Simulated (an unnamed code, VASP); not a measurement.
Two plane-wave programs on AlNiC4N4

```
Al Ni C N
1.0
     5.81715    0.00000    0.00000
     0.00000    5.81715    0.00000
     0.00000    0.00000    5.81715
Al Ni C N
1 1 4 4
Direct
  0.00000 0.00000 0.00000
  0.50000 0.50000 0.50000
  0.19501 0.19501 0.19501
  0.19501 0.80499 0.80499
  0.80499 0.19501 0.80499
  0.80499 0.80499 0.19501
  0.31078 0.31078 0.31078
  0.31078 0.68922 0.68922
  0.68922 0.31078 0.68922
  0.68922 0.68922 0.31078
```

Alike in both runs: functional PBE; k mesh 4 × 4 × 4; occupations gaussian, width 0.1 eV; collinear spin.

The unnamed code relaxed the structure, and its values are those at the end. VASP's run is a single point on that final structure, the one shown.

|  | VASP | unnamed code |
| --- | --- | --- |
| version | VASP 6.6.1 | unnamed code |
| potentials or method | VASP PAW PBE potentials, release 64 (Al, Ni, C, N) | scalar-relativistic, plane waves, PAW |
| plane-wave cutoff (eV) | 520 | 420 |
| valence electrons in the cell | 49 | 57 |

The unnamed code gave:

* gap on the k mesh at the Fermi level (eV): none
* pressure (GPa): 0.3
* rms of the force components (eV/Å): 0.003
* net moment per atom (μB): 0.10
* size of the moment on the site where the two differ most (μB): 0.89

Task: Estimate VASP's values.

Result: gap on the k mesh at the Fermi level (eV): none; pressure (GPa): 0.7; rms of the force components (eV/Å): 0.197; net moment per atom (μB): 0.10; size of the moment on the site where the two differ most (μB): 0.94.

Site moments also hang on the region over which each program counts them. A gap of «none» marks a metal or a gap that the smearing closes. One of these differences is far larger than is usual between the two programs; its cause wasn't traced. With one functional, cell and mesh, what is left measures potentials, basis and numerics. VASP's potentials hold 49 valence electrons a cell and the unnamed code's 57, so a difference there can come from the potentials and not from the codes.

Noted on VASP's run: the standard files for N, O and F lose accuracy on very short bonds.

How long it took:

- unnamed code: 62 s of wall time on 1 thread of an Arm Neoverse V2, started by `dft run input.yaml --threads 1 --pin off --max-ram 2560MiB --backend cpu --events-out ev --progress --plain --runs-dir out`.

Each time is that of a single run on a shared host, so it is rough. The unnamed code's time covers its whole relaxation, of 4 steps. The unnamed code was a development build. These times show the scale of the cost.
